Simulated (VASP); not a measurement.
Runs of VASP 6.6.1 on Li2O. The structure is that of space group I4mm (No. 107), or close to it. The cells are those of the table. 

```csv
cell,gap on the mesh (eV),pressure (GPa),largest force (eV/Å)
"a = 3.230 Å, angles 60.0°, 3 atoms",4.81,(b),0.70
"a = 3.257 Å, angles 60.0°, 3 atoms",4.77,-5.4,0.64
"a = 3.204 Å, angles 60.0°, 3 atoms",4.81,-0.6,(a)
"a = 3.177 Å, angles 60.0°, 3 atoms",4.85,1.7,1.10
```

Alike in all rows: task single point; level LDA; potentials or basis VASP PAW LDA potentials, release 64 (Li_sv, O); no spin polarisation; k mesh 10 × 10 × 10; cutoff (eV) 750; smearing gaussian 0.05 eV.

Problem. Fill in the values left out.

Solution. (a) 1.01; (b) -3.5.

Caveats: forces of over 1 eV/Å act on the atoms, so gaps and moduli don't describe the material at rest (some runs).

A k mesh can miss the band edges.

Time and hardware: 4 timed runs behind this (LDA single point; inputs of 3 atoms) took 43 to 51 s of wall time each, on one MPI rank of Intel Xeon 6975P-C or Intel Xeon Platinum 8375C (Ice Lake). The hosts were shared with other jobs.
